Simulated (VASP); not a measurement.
A run of VASP 6.6.1 is set up as follows.

INCAR

```
SYSTEM = Sb
PREC     = Accurate       ! precision mode
ENCUT    = 600            ! plane-wave cutoff, eV
EDIFF    = 1E-8           ! SCF threshold, eV
ISMEAR   = -1             ! smearing method
SIGMA    = 0.05           ! smearing width, eV
LREAL    = .False.        ! projectors in reciprocal space
LASPH    = .True.         ! aspherical terms in the spheres
NELM     = 60             ! most SCF steps
ALGO     = Normal         ! electronic algorithm
ISIF     = 3              ! what is computed and relaxed
LWAVE    = .False.        ! write WAVECAR
LCHARG   = .True.         ! write CHGCAR
GGA      = PS             ! functional
NBANDS   = 8              ! bands
IBRION   = 6              ! ionic algorithm
NFREE    = 2            
POTIM    = 0.015          ! step
NSW      = 1              ! ionic steps
```

KPOINTS

```
regular mesh
0
Gamma
  6 6 6
  0 0 0
```

File POSCAR:

```
Sb
1.0
    3.1600000000      0.0000000000      0.0000000000
    0.0000000000      3.1600000000      0.0000000000
    0.0000000000      0.0000000000      3.1600000000
Sb
1
Direct
    0.0000000000      0.0000000000      0.0000000000
```

Potentials or basis: VASP PAW PBE potentials, release 64 (Sb).

Launch:

```bash
$ cat potpaw_PBE.64/Sb/POTCAR > POTCAR
$ mpirun -np 1 vasp_std > vasp.out
```

(1) What does it give for the elastic constants C11, C12, C44?

(2) Estimate the Voigt bulk modulus.

Answers

(1) 79, 21, 15 GPa.

(2) 40 GPa.

Note on the elastic constants: the cell is under a tension of 3.8 GPa (a pressure of −3.8 GPa), the mean of the first three numbers on OUTCAR's first "in kB" line. VASP's IBRION = 6 tables leave the pressure out of the nine constants of the upper-left block (C11, C12, …, C33). This is a convention, and it matters only for a stressed cell: the moduli and the test of stability need the slopes of stress against strain, which include it. So 3.8 GPa was taken from those nine, and the others, such as C44, are unchanged. That makes C11 79 GPa in place of 83, and the Voigt bulk modulus 40 GPa in place of 44.

Caveat: the cell is under stress, which shifts elastic constants; the PAW data sets were made with another functional, which shifts forces and pressure a little.

Run time: the PBEsol elastic-constant run behind this took 2.6 min of wall time on one MPI rank of Intel Xeon Platinum 8259CL (Skylake/Cascade Lake). The host was shared with other jobs.
